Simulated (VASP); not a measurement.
# Rh12CO in VASP: single point with PBE+D3(BJ)

Aim: the single point of Rh12CO with PBE+D3(BJ).

Program: VASP 6.6.1. These are calculated values, not measurements. Logs are shortened: lines on timing, memory, paths and dates and some standing lists are left out, and cuts for length are marked.

## Step 1: The cell of the first run

The cell holds a slab with vacuum, 14 atoms: a = 4.646 Å, b = 4.646 Å, c = 26.720 Å, α = 90.00°, β = 90.00°, γ = 120.00°.

## Step 2: Single point, PBE+D3(BJ)

INCAR

```
SYSTEM = Rh12CO
PREC = Accurate ; ENCUT = 520
EDIFF = 1E-7 ; ISMEAR = 0
SIGMA = 0.1 ; LREAL = .FALSE.
LASPH = .TRUE. ; NELM = 60
ALGO = Normal ; ISIF = 2
LWAVE = .FALSE. ; LCHARG = .TRUE.
LDIPOL = .TRUE. ; IDIPOL = 3
DIPOL = 0.5 0.5 0.472 ; GGA = PE
IVDW = 12 ; LELF = .TRUE.
LVHAR = .TRUE. ; LVACPOTAV = .TRUE.
NBANDS = 108
```

KPOINTS

```
Automatic mesh
0
G
  6 6 1
  0 0 0
```

POSCAR

```
Rh12CO
1.0
    4.6459122621      0.0000000000      0.0000000000
   -2.3229561310      4.0234780427      0.0000000000
    0.0000000000      0.0000000000     26.7203121307
Rh C O
12 1 1
Direct
    0.0000000000      0.3333333333      0.3181100564
    0.3333333333      0.0000000000      0.3181100564
    0.6666666667      0.6666666667      0.3181100564
    0.3333333333      0.3333333333      0.4000740707
    0.6666666667      0.0000000000      0.4000740707
    0.0000000000      0.6666666667      0.4000740707
    0.6643190523      0.3309857189      0.4809307636
    0.0023476144      0.0000000000      0.4809307636
    0.3333333333      0.6690142811      0.4809307636
    0.0000000000      0.3333333333      0.5612712363
    0.3333333333      0.0000000000      0.5687453684
    0.6666666667      0.6666666667      0.5612712363
    0.3333333333      0.0000000000      0.6371737642
    0.3333333333      0.0000000000      0.6804233914
```

Potentials or basis: VASP PAW PBE potentials, release 64 (Rh_pv, C, O).

Launch:

```sh
$ cat potpaw_PBE.64/Rh_pv/POTCAR potpaw_PBE.64/C/POTCAR potpaw_PBE.64/O/POTCAR > POTCAR
$ mpirun -np 1 vasp_std > vasp.out
```

OUTCAR:

```text
SYSTEM = Rh12CO
   PREC = Accurate
   ENCUT = 520
   EDIFF = 1E-7
   ISMEAR = 0
   LREAL = .FALSE.
   LASPH = .TRUE.
   NELM = 60
   ISIF = 2
   GGA = PE
   IVDW = 12
 IVDW          = 12

 ion  position               nearest neighbor table
   1  0.000  0.333  0.318-   3 2.68   2 2.68   2 2.68   3 2.68   3 2.68   2 2.68   5 2.68   4 2.68
                             6 2.68
   2  0.333  0.000  0.318-   1 2.68   3 2.68   1 2.68   3 2.68   3 2.68   1 2.68   4 2.68   6 2.68
                             5 2.68
   3  0.667  0.667  0.318-   1 2.68   2 2.68   2 2.68   2 2.68   1 2.68   1 2.68   5 2.68   6 2.68
                             4 2.68
   4  0.333  0.333  0.400-   8 2.66   7 2.66   9 2.66   6 2.68   5 2.68   5 2.68   5 2.68   6 2.68
                             6 2.68   2 2.68   1 2.68   3 2.68
   5  0.667  0.000  0.400-   7 2.66   9 2.66   8 2.66   6 2.68   4 2.68   6 2.68   4 2.68   4 2.68
                             6 2.68   3 2.68   1 2.68   2 2.68
   6  0.000  0.667  0.400-   8 2.66   9 2.66   7 2.66   4 2.68   5 2.68   5 2.68   4 2.68   5 2.68
                             4 2.68   2 2.68   3 2.68   1 2.68
   7  0.664  0.331  0.481-  10 2.65  12 2.65   5 2.66   4 2.66   9 2.66   8 2.66   6 2.66   8 2.69
                             9 2.69   8 2.69   9 2.69  11 2.81
   8  0.002  0.000  0.481-  10 2.65  12 2.65   6 2.66   4 2.66   9 2.66   7 2.66   5 2.66   7 2.69
                             7 2.69   9 2.69   9 2.69  11 2.81
   9  0.333  0.669  0.481-  10 2.65  12 2.65   6 2.66   5 2.66   7 2.66   8 2.66   4 2.66   7 2.69
                             8 2.69   8 2.69   7 2.69  11 2.81
  10  0.000  0.333  0.561-   8 2.65   7 2.65   9 2.65  12 2.68  12 2.68  12 2.68  11 2.69  11 2.69
                            11 2.69
  11  0.333  0.000  0.569-  13 1.83  10 2.69  12 2.69  10 2.69  12 2.69  12 2.69  10 2.69   9 2.81
                             8 2.81   7 2.81
  12  0.667  0.667  0.561-   8 2.65   7 2.65   9 2.65  10 2.68  10 2.68  10 2.68  11 2.69  11 2.69
                            11 2.69
  13  0.333  0.000  0.637-  14 1.16  11 1.83
  14  0.333  0.000  0.680-  13 1.16

  LATTYP: Found a hexagonal cell.
 ALAT       =     4.6459122621
 C/A-ratio  =     5.7513596089

  Lattice vectors:

 A1 = (   4.6459122621,   0.0000000000,   0.0000000000)
 A2 = (  -2.3229561310,   4.0234780427,   0.0000000000)
 A3 = (   0.0000000000,   0.0000000000,  26.7203121307)

Analysis of symmetry for initial positions (statically):
=====================================================================
 Subroutine PRICEL returns:
 Original cell was already a primitive cell.

 Routine SETGRP: Setting up the symmetry group for a
 hexagonal supercell.

 Subroutine GETGRP returns: Found  6 space group operations
 (whereof  2 operations were pure point group operations)
 out of a pool of 24 trial point group operations.

The static configuration has the point symmetry C_1h.
 The point group associated with its full space group is C_3v.

Analysis of symmetry for dynamics (positions and initial velocities):
=====================================================================
 Subroutine PRICEL returns:
 Original cell was already a primitive cell.

 Routine SETGRP: Setting up the symmetry group for a
 hexagonal supercell.

 Subroutine GETGRP returns: Found  6 space group operations
 (whereof  2 operations were pure point group operations)
 out of a pool of 24 trial point group operations.

The dynamic configuration has the point symmetry C_1h.
 The point group associated with its full space group is C_3v.

 Subroutine INISYM returns: Found  6 space group operations
 (whereof  2 operations are pure point group operations),
 and found     1 'primitive' translations

----------------------------------------------------------------------------------------

                                     Primitive cell

  volume of cell :     499.4755

  direct lattice vectors                    reciprocal lattice vectors
     4.645912262  0.000000000  0.000000000     0.215242980  0.124270592  0.000000000
    -2.322956131  4.023478043  0.000000000     0.000000000  0.248541185  0.000000000
     0.000000000  0.000000000 26.720312131     0.000000000  0.000000000  0.037424713

  length of vectors
     4.645912262  4.645912262 26.720312131     0.248541185  0.248541185  0.037424713

  position of ions in fractional coordinates (direct lattice)
     0.000000000  0.333333333  0.318110056
[... 52 lines left out ...]
 Subroutine IBZKPT returns following result:
 ===========================================

 Found      7 irreducible k-points:

 Following reciprocal coordinates:
            Coordinates               Weight
  0.000000  0.000000  0.000000      1.000000
  0.166667  0.000000  0.000000      6.000000
  0.333333  0.000000  0.000000      6.000000
  0.500000  0.000000  0.000000      3.000000
  0.166667  0.166667  0.000000      6.000000
  0.333333  0.166667  0.000000     12.000000
  0.333333  0.333333  0.000000      2.000000
   k-points           NKPTS =      7   k-points in BZ     NKDIM =      7   number of bands    NBANDS=    108
   number of dos      NEDOS =    301   number of ions     NIONS =     14
   total plane-waves  NPLWV = 259200
   dimension x,y,z NGX =    36 NGY =   36 NGZ =  200
   dimension x,y,z NGXF=    72 NGYF=   72 NGZF=  400
   ions per type =              12   1   1
   NGX,Y,Z   is equivalent  to a cutoff of  12.88, 12.88, 12.44 a.u.
   NGXF,Y,Z  is equivalent  to a cutoff of  25.76, 25.76, 24.89 a.u.
 SYSTEM =  Rh12CO
   PREC   = accura    normal or accurate (medium, high low for compatibility)
   ISTART =      0    job   : 0-new  1-cont  2-samecut
   ICHARG =      2    charge: 1-file 2-atom 10-const
   ISPIN  =      1    spin polarized calculation?
   LNONCOLLINEAR =      F non collinear calculations
   LSORBIT =      F    spin-orbit coupling
   LASPH  =      T    aspherical Exc in radial PAW
   ENCUT  =  520.0 eV  38.22 Ry    6.18 a.u.   8.64  8.64 49.68*2*pi/ulx,y,z
   NELM   =     60;   NELMIN=  2; NELMDL= -5     # of ELM steps
   EDIFF  = 0.1E-06   stopping-criterion for ELM
   LREAL  =      F    real-space projection
   EDIFFG = 0.1E-05   stopping-criterion for IOM
   NSW    =      0    number of steps for IOM
   IBRION =     -1    ionic relax: 0-MD 1-quasi-New 2-CG
   NFREE  =      0    steps in history (QN), initial steepest desc. (CG)
   ISIF   =      2    stress and relaxation
   ISYM   =      2    0-nonsym 1-usesym 2-fastsym
   POTIM  = 0.5000    time-step for ionic-motion
   TEBEG  =    0.0;   TEEND  =   0.0 temperature during run
   PSTRESS=    0.0 pullay stress
   NELECT =     190.0000    total number of electrons
   NUPDOWN=      -1.0000    fix difference up-down
   EMIN   =  10.00;   EMAX   =-10.00  energy-range for DOS
   EFERMI =   0.00;   METHOD = LEGACY
   ISMEAR =     0;   SIGMA  =   0.10  broadening in eV -4-tet -1-fermi 0-gaus
   EFERMI_NEDOS =   21; number of points for ismear=-14 and -15
   IALGO  =     38    algorithm
   IMIX   =      4    mixing-type and parameters
     AMIX     =   0.40;   BMIX     =  1.00
     AMIX_MAG =   1.60;   BMIX_MAG =  1.00
  volume/ion in A,a.u.               =      35.68       240.76
  Fermi-wavevector in a.u.,A,eV,Ry     =   1.186191  2.241576 19.144067  1.407049
  Thomas-Fermi vector in A             =   2.322369
   LORBIT       =      0    0 simple, 1 ext, 2 COOP (PROOUT), +10 PAW based schemes
   GGA     = PE    functional components
   LHFCALC =     F    Hartree Fock is set to
   AEXX    =    0.0000 exact exchange contribution
   IVDW    =    12    specifies the selected vdW correction
   LEPSILON=     F    determine dielectric tensor
   LRPA    =     F    only Hartree local field effects (RPA)
 non-spin polarized calculation
 Gauss-broadening in eV      SIGMA  =   0.10
  energy-cutoff  :      520.00
  volume of cell :      499.48
 maximum number of plane-waves:     13487
 NGX is ok and might be reduce to    36

 dipolmoment           0.000000      0.000000     -0.208252 electrons x Angstroem

 number of electron     189.9999960 magnetization

 dipolmoment           0.000000      0.000000      0.077100 electrons x Angstroem

 Free energy of the ion-electron system (eV)
  ---------------------------------------------------
  ext. energy  EPLUGINS =         0.00000000
  ---------------------------------------------------
  free energy    TOTEN  =       -99.03607094 eV

  energy without entropy =      -98.95185104  energy(sigma->0) =      -98.99396099

 E-fermi :   0.6105     XC(G=0):  -5.7665

 val. band max:        0.6101821678   @ k =   0.0000   0.0000   0.0000
 cond. band min:       0.6230625826   @ k =   0.3333   0.1667   0.0000
 fundamental gap:      0.0128804148
 Fermi energy:         0.6104997615

 k-point     1 :       0.0000    0.0000    0.0000
  band No.  band energies     occupation
      1     -46.5302      2.00000
      2     -46.4406      2.00000
      3     -46.3972      2.00000
      4     -46.3972      2.00000
      5     -46.3871      2.00000
      6     -46.3737      2.00000
[... 759 lines left out ...]
    106       1.2323      0.00000
    107       1.2456      0.00000
 [bands above 107 left out]

------------------------ aborting loop because EDIFF is reached ----------------------------------------

 Edisp (eV)   -6.11619

 E8    (eV) :    -2.8068

  FORCE on cell =-STRESS in cart. coord.  units (eV):
  Direction    XX          YY          ZZ          XY          YZ          ZX
  --------------------------------------------------------------------------------------
  -------------------------------------------------------------------------------------
  Total      -4.91333    -4.91333    -0.32266    -0.00000     0.00000    -0.00000
  in kB     -15.76059   -15.76059    -1.03502    -0.00000     0.00000    -0.00000
  external pressure =      -10.85 kB  Pullay stress =        0.00 kB

 VOLUME and BASIS-vectors are now :
 -----------------------------------------------------------------------------
  energy-cutoff  :      520.00
  volume of cell :      499.48
      direct lattice vectors                 reciprocal lattice vectors
     4.645912262  0.000000000  0.000000000     0.215242980  0.124270592  0.000000000
    -2.322956131  4.023478043  0.000000000     0.000000000  0.248541185  0.000000000
     0.000000000  0.000000000 26.720312131     0.000000000  0.000000000  0.037424713

 POSITION                                       TOTAL-FORCE (eV/Angst)
 -----------------------------------------------------------------------------------
     -0.77432      1.34116      8.50000        -0.000000      0.000000      0.102282
      1.54864      0.00000      8.50000        -0.000000      0.000000      0.331244
      1.54864      2.68232      8.50000        -0.000000     -0.000000      0.102282
      0.77432      1.34116     10.69010        -0.016075      0.027842     -0.187623
      3.09727      0.00000     10.69010         0.032149      0.000000     -0.187623
     -1.54864      2.68232     10.69010        -0.016075     -0.027842     -0.187623
      2.31750      1.33171     12.85062        -0.001556     -0.002696      0.004928
      0.01091      0.00000     12.85062         0.003113      0.000000      0.004928
     -0.00545      2.69176     12.85062        -0.001556      0.002696      0.004928
     -0.77432      1.34116     14.99734        -0.000000     -0.000000      0.005772
      1.54864      0.00000     15.19705        -0.000000      0.000000      0.001491
      1.54864      2.68232     14.99734        -0.000000      0.000000      0.005772
      1.54864      0.00000     17.02548        -0.000000      0.000000     -0.803806
      1.54864      0.00000     18.18113        -0.000000      0.000000      0.803046
 -----------------------------------------------------------------------------------
    total drift:                               -0.000002     -0.000001      0.004501

  FREE ENERGIE OF THE ION-ELECTRON SYSTEM (eV)
  ---------------------------------------------------
  free  energy   TOTEN  =      -105.1522597593 eV

  energy  without entropy=     -105.0680398652  energy(sigma->0) =     -105.11014981

 vacuum level on the upper side and lower side of the slab         6.505         5.759
```

Wall time 24 min (1 thread of Intel Xeon Platinum 8488C (Sapphire Rapids), shared host); peak memory 0.73 GiB.

What came out:

```yaml
Free_energy: -105.1523 eV
Largest_force: 0.804 eV/Å
Band_gap_on_the_k_mesh: zero (bands 95 and 96 overlap by 0.32 eV)
Dispersion_energy_per_atom: -0.437 eV
```

Forces on the atoms (eV/Å):
```
Rh   0.000  0.000  0.102
Rh   0.000  0.000  0.331
Rh   0.000  0.000  0.102
Rh  -0.016  0.028 -0.188
Rh   0.032  0.000 -0.188
Rh  -0.016 -0.028 -0.188
Rh  -0.002 -0.003  0.005
Rh   0.003  0.000  0.005
Rh  -0.002  0.003  0.005
Rh   0.000  0.000  0.006
Rh   0.000  0.000  0.001
Rh   0.000  0.000  0.006
C    0.000  0.000 -0.804
O    0.000  0.000  0.803
```
